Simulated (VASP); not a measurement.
# Nb (Im-3m) in VASP: single point with PBE

Aim: the single point of Nb with PBE.

Program: VASP 6.6.1. These are calculated values, not measurements. Logs are shortened: lines on timing, memory, paths and dates and some standing lists are left out, and cuts for length are marked.

## Step 1: The cell of the first run

It takes space group Im-3m (No. 229, cubic). The conventional cell has a = 3.309 Å, b = 3.309 Å, c = 3.309 Å, α = 90.00°, β = 90.00°, γ = 90.00°. Within 3.8 Å of Nb (site symmetry m-3m) lie 14 Nb at 2.87 to 3.31 Å.

## Step 2: Single point, PBE

The input, INCAR:

```
PREC = Accurate ; ENCUT = 500
EDIFF = 1E-6 ; ISMEAR = 1
SIGMA = 0.1 ; LREAL = F
LASPH = T ; NELM = 120
ALGO = Normal ; ISIF = 2
LWAVE = F ; LCHARG = F
GGA = PE ; NBANDS = 12
GGA_COMPAT = F
```

The input, KPOINTS:

```
Automatic mesh
0
Gamma
  16 16 16
```

The input, POSCAR:

```
Nb
1.0
   -1.6542874475      1.6542874475      1.6542874475
    1.6542874475     -1.6542874475      1.6542874475
    1.6542874475      1.6542874475     -1.6542874475
Nb
1
Direct
    0.0000000000      0.0000000000      0.0000000000
```

Potentials or basis: VASP PAW PBE potentials, release 64 (Nb_sv).

On the command line:

```sh
$ cat potpaw_PBE.64/Nb_sv/POTCAR > POTCAR
$ mpirun -np 1 vasp_std > vasp.out
```

OUTCAR:

```text
PREC = Accurate
   ENCUT = 500
   EDIFF = 1E-6
   ISMEAR = 1
   LREAL = F
   LASPH = T
   NELM = 120
   ISIF = 2
   GGA = PE

 ion  position               nearest neighbor table
   1  0.000  0.000  0.000-

  LATTYP: Found a body centered cubic cell.
 ALAT       =     3.3085748950

  Lattice vectors:

 A1 = (  -1.6542874475,   1.6542874475,   1.6542874475)
 A2 = (   1.6542874475,  -1.6542874475,   1.6542874475)
 A3 = (   1.6542874475,   1.6542874475,  -1.6542874475)

Analysis of symmetry for initial positions (statically):
=====================================================================
 Subroutine PRICEL returns:
 Original cell was already a primitive cell.

 Routine SETGRP: Setting up the symmetry group for a
 body centered cubic supercell.

 Subroutine GETGRP returns: Found 48 space group operations
 (whereof 48 operations were pure point group operations)
 out of a pool of 48 trial point group operations.

The static configuration has the point symmetry O_h .

Analysis of symmetry for dynamics (positions and initial velocities):
=====================================================================
 Subroutine PRICEL returns:
 Original cell was already a primitive cell.

 Routine SETGRP: Setting up the symmetry group for a
 body centered cubic supercell.

 Subroutine GETGRP returns: Found 48 space group operations
 (whereof 48 operations were pure point group operations)
 out of a pool of 48 trial point group operations.

The dynamic configuration has the point symmetry O_h .

 Subroutine INISYM returns: Found 48 space group operations
 (whereof 48 operations are pure point group operations),
 and found     1 'primitive' translations

----------------------------------------------------------------------------------------

                                     Primitive cell

  volume of cell :      18.1089

  direct lattice vectors                    reciprocal lattice vectors
    -1.654287448  1.654287448  1.654287448     0.000000000  0.302244934  0.302244934
     1.654287448 -1.654287448  1.654287448     0.302244934  0.000000000  0.302244934
     1.654287448  1.654287448 -1.654287448     0.302244934  0.302244934  0.000000000

  length of vectors
     2.865309909  2.865309909  2.865309909     0.427438884  0.427438884  0.427438884

  position of ions in fractional coordinates (direct lattice)
     0.000000000  0.000000000  0.000000000

  ion indices of the primitive-cell ions
   primitive index   ion index
                 1           1

----------------------------------------------------------------------------------------

 KPOINTS: Automatic mesh

Automatic generation of k-mesh.
 Grid dimensions read from file:
 generate k-points for:   16   16   16

 Generating k-lattice:

  Cartesian coordinates                     Fractional coordinates (reciprocal lattice)
     0.000000000  0.018890308  0.018890308     0.062500000  0.000000000  0.000000000
     0.018890308  0.000000000  0.018890308     0.000000000  0.062500000  0.000000000
     0.018890308  0.018890308  0.000000000     0.000000000  0.000000000  0.062500000

  Length of vectors
     0.026714930  0.026714930  0.026714930

  Shift w.r.t. Gamma in fractional coordinates (k-lattice)
     0.000000000  0.000000000  0.000000000

 Subroutine IBZKPT returns following result:
 ===========================================

 Found    145 irreducible k-points:

 Following reciprocal coordinates:
            Coordinates               Weight
  0.000000  0.000000  0.000000      1.000000
  0.062500  0.000000  0.000000     12.000000
  0.125000  0.000000  0.000000     12.000000
  0.187500  0.000000  0.000000     12.000000
  0.250000  0.000000  0.000000     12.000000
  0.312500  0.000000  0.000000     12.000000
[... 16 lines left out ...]
  0.187500  0.187500  0.000000     24.000000
  0.250000  0.187500  0.000000     48.000000
 [... further k-points ...]
   k-points           NKPTS =    145   k-points in BZ     NKDIM =    145   number of bands    NBANDS=     12
   number of dos      NEDOS =    301   number of ions     NIONS =      1
   total plane-waves  NPLWV =  13824
   dimension x,y,z NGX =    24 NGY =   24 NGZ =   24
   dimension x,y,z NGXF=    48 NGYF=   48 NGZF=   48
   ions per type =               1
   NGX,Y,Z   is equivalent  to a cutoff of  13.92, 13.92, 13.92 a.u.
   NGXF,Y,Z  is equivalent  to a cutoff of  27.85, 27.85, 27.85 a.u.
 SYSTEM =  unknown system
   PREC   = accura    normal or accurate (medium, high low for compatibility)
   ISTART =      0    job   : 0-new  1-cont  2-samecut
   ICHARG =      2    charge: 1-file 2-atom 10-const
   ISPIN  =      1    spin polarized calculation?
   LNONCOLLINEAR =      F non collinear calculations
   LSORBIT =      F    spin-orbit coupling
   LASPH  =      T    aspherical Exc in radial PAW
   ENCUT  =  500.0 eV  36.75 Ry    6.06 a.u.   5.22  5.22  5.22*2*pi/ulx,y,z
   NELM   =    120;   NELMIN=  2; NELMDL= -5     # of ELM steps
   EDIFF  = 0.1E-05   stopping-criterion for ELM
   LREAL  =      F    real-space projection
   EDIFFG = 0.1E-04   stopping-criterion for IOM
   NSW    =      0    number of steps for IOM
   IBRION =     -1    ionic relax: 0-MD 1-quasi-New 2-CG
   NFREE  =      0    steps in history (QN), initial steepest desc. (CG)
   ISIF   =      2    stress and relaxation
   ISYM   =      2    0-nonsym 1-usesym 2-fastsym
   POTIM  = 0.5000    time-step for ionic-motion
   TEBEG  =    0.0;   TEEND  =   0.0 temperature during run
   PSTRESS=    0.0 pullay stress
   NELECT =      13.0000    total number of electrons
   NUPDOWN=      -1.0000    fix difference up-down
   EMIN   =  10.00;   EMAX   =-10.00  energy-range for DOS
   EFERMI =   0.00;   METHOD = LEGACY
   ISMEAR =     1;   SIGMA  =   0.10  broadening in eV -4-tet -1-fermi 0-gaus
   EFERMI_NEDOS =   21; number of points for ismear=-14 and -15
   IALGO  =     38    algorithm
   IMIX   =      4    mixing-type and parameters
     AMIX     =   0.40;   BMIX     =  1.00
     AMIX_MAG =   1.60;   BMIX_MAG =  1.00
  volume/ion in A,a.u.               =      18.11       122.21
  Fermi-wavevector in a.u.,A,eV,Ry     =   1.465857  2.770068 29.235343  2.148737
  Thomas-Fermi vector in A             =   2.581664
   LORBIT       =      0    0 simple, 1 ext, 2 COOP (PROOUT), +10 PAW based schemes
   GGA     = PE    functional components
   LHFCALC =     F    Hartree Fock is set to
   AEXX    =    0.0000 exact exchange contribution
   IVDW    =     0    specifies the selected vdW correction
   LEPSILON=     F    determine dielectric tensor
   LRPA    =     F    only Hartree local field effects (RPA)
 non-spin polarized calculation
 Methfessel and Paxton  Order N= 1 SIGMA  =   0.10
  energy-cutoff  :      500.00
  volume of cell :       18.11
 maximum number of plane-waves:       474
 NGX is ok and might be reduce to    24

 number of electron      13.0000000 magnetization

 Free energy of the ion-electron system (eV)
  ---------------------------------------------------
  ext. energy  EPLUGINS =         0.00000000
  ---------------------------------------------------
  free energy    TOTEN  =       -10.21726291 eV

  energy without entropy =      -10.21659125  energy(sigma->0) =      -10.21703902

 E-fermi :  11.1135     XC(G=0): -12.4716

 val. band max:       11.1079099662   @ k =   0.1250   0.0000   0.0000
 cond. band min:      11.1197566480   @ k =  -0.1250   0.1875   0.0625
 fundamental gap:      0.0118466818
 Fermi energy:        11.1135200151

 k-point     1 :       0.0000    0.0000    0.0000
  band No.  band energies     occupation
      1     -43.2664      2.00000
      2     -18.5754      2.00000
      3     -18.5754      2.00000
      4     -18.5754      2.00000
      5       5.1689      2.00000
      6      11.4748     -0.00000
      7      11.4748     -0.00000
      8      11.4748     -0.00000
      9      14.3662      0.00000
     10      14.3662      0.00000
     11      25.3090      0.00000
     12      25.3090      0.00000

 k-point     2 :       0.0625    0.0000    0.0000
  band No.  band energies     occupation
      1     -43.2575      2.00000
      2     -18.6302      2.00000
      3     -18.5920      2.00000
      4     -18.5758      2.00000
      5       5.3298      2.00000
      6      11.3758     -0.00131
      7      11.4514     -0.00002
      8      11.6282     -0.00000
      9      14.2139      0.00000
     10      14.3666      0.00000
     11      25.4409      0.00000
     12      25.5873      0.00000

 k-point     3 :       0.1250    0.0000    0.0000
  band No.  band energies     occupation
      1     -43.2319      2.00000
      2     -18.7842      2.00000
      3     -18.6391      2.00000
      4     -18.5771      2.00000
      5       5.7847      2.00000
      6      11.1079      1.09479
      7      11.3471     -0.00468
      8      12.0806     -0.00000
      9      13.9172      0.00000
     10      14.3773      0.00000
     11      25.7424      0.00000
     12      26.3878      0.00000
[... 286 lines left out ...]
 k-point    23 :       0.1875    0.1875    0.0000
  band No.  band energies     occupation
      1     -43.0909      2.00000
      2     -19.4893      2.00000
      3     -18.8960      2.00000
      4     -18.6732      2.00000
      5       8.0868      2.00000
      6      10.0547      2.00000
      7      10.4531      2.00000
      8      13.5755      0.00000
      9      15.0116      0.00000
     10      15.6623      0.00000
     11      25.1192      0.00000
     12      26.4764      0.00000

 k-point    24 :       0.2500    0.1875    0.0000
  band No.  band energies     occupation
      1     -43.0545      2.00000
      2     -19.6224      2.00000
      3     -19.0073      2.00000
      4     -18.6910      2.00000
      5       8.3908      2.00000
      6       9.8305      2.00000
      7      10.6768      2.00000
      8      13.7988      0.00000
      9      15.1270      0.00000
     10      16.9844      0.00000
     11      24.0934      0.00000
     12      25.7005      0.00000

 [... further k-points ...]

------------------------ aborting loop because EDIFF is reached ----------------------------------------

  FORCE on cell =-STRESS in cart. coord.  units (eV):
  Direction    XX          YY          ZZ          XY          YZ          ZX
  --------------------------------------------------------------------------------------
  -------------------------------------------------------------------------------------
  Total       -0.0458869     -0.0458869     -0.0458869      0.0000000     -0.0000000      0.0000000
  in kB       -4.0598203     -4.0598203     -4.0598203      0.0000000     -0.0000000      0.0000000
  external PRESSURE =      -4.0598203 kB  Pullay stress =       0.0000000 kB

 VOLUME and BASIS-vectors are now :
 -----------------------------------------------------------------------------
  energy-cutoff  :      500.00
  volume of cell :       18.11
      direct lattice vectors                 reciprocal lattice vectors
    -1.654287448  1.654287448  1.654287448     0.000000000  0.302244934  0.302244934
     1.654287448 -1.654287448  1.654287448     0.302244934  0.000000000  0.302244934
     1.654287448  1.654287448 -1.654287448     0.302244934  0.302244934  0.000000000

 POSITION                                       TOTAL-FORCE (eV/Angst)
 -----------------------------------------------------------------------------------
      0.00000      0.00000      0.00000         0.000000      0.000000      0.000000
 -----------------------------------------------------------------------------------
    total drift:                                0.000000      0.000000      0.000000

  FREE ENERGIE OF THE ION-ELECTRON SYSTEM (eV)
  ---------------------------------------------------
  free  energy   TOTEN  =       -10.2172629109 eV

  energy  without entropy=      -10.2165912470  energy(sigma->0) =      -10.21703902
```

Wall time 39 s (1 thread of Intel Xeon 8481C, shared host); peak memory 0.16 GiB.

Results:

| Property | Result |
| --- | --- |
| Free energy | -10.2173 eV |
| Pressure | -0.4 GPa |
| Band gap on the k mesh | zero (an odd number of electrons rules out a gap without spin polarisation) |
